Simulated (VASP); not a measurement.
# PaTe: single point with PBE

The system is PaTe.

```
Pa Te
1.0
     0.00000    3.07111    3.07111
     3.07111    0.00000    3.07111
     3.07111    3.07111    0.00000
Pa Te
1 1
Direct
  0.50000 0.50000 0.50000
  0.00000 0.00000 0.00000
```

```
Program                 : VASP 6.6.1
Task                    : single point
Functional              : PBE
Potentials or basis     : VASP PAW PBE potentials, release 64 (Pa, Te)
Cutoff                  : 520 eV
k mesh                  : 10 × 10 × 10
Occupations             : gaussian, width 0.05 eV
Spin                    : non-collinear spin, typed start, spin-orbit coupling
Starting moments        : [[0.0, 0.0, 2.0], [0.0, 0.0, 0.0]] μB
Dipole correction       : no
k mesh for the DOS      : 15 × 15 × 15
Occupations for the DOS : tetrahedron
Further INCAR settings  : ALGO = Normal; EDIFF = 1e-07
```

- Net moment: 0.52 μB per cell
- Valence electrons inside the program's atomic spheres: Pa 10.64; Te 3.54

Moments on the atoms (μB; x, y, z):
```
Pa   0.00  0.00  0.44
Te   0.00  0.00 -0.01
```

Wall time 36 min on 1 thread of Intel(R) Xeon(R) Platinum 8488C (Sapphire Rapids), with other jobs on the host, peak memory 1.2 GiB.
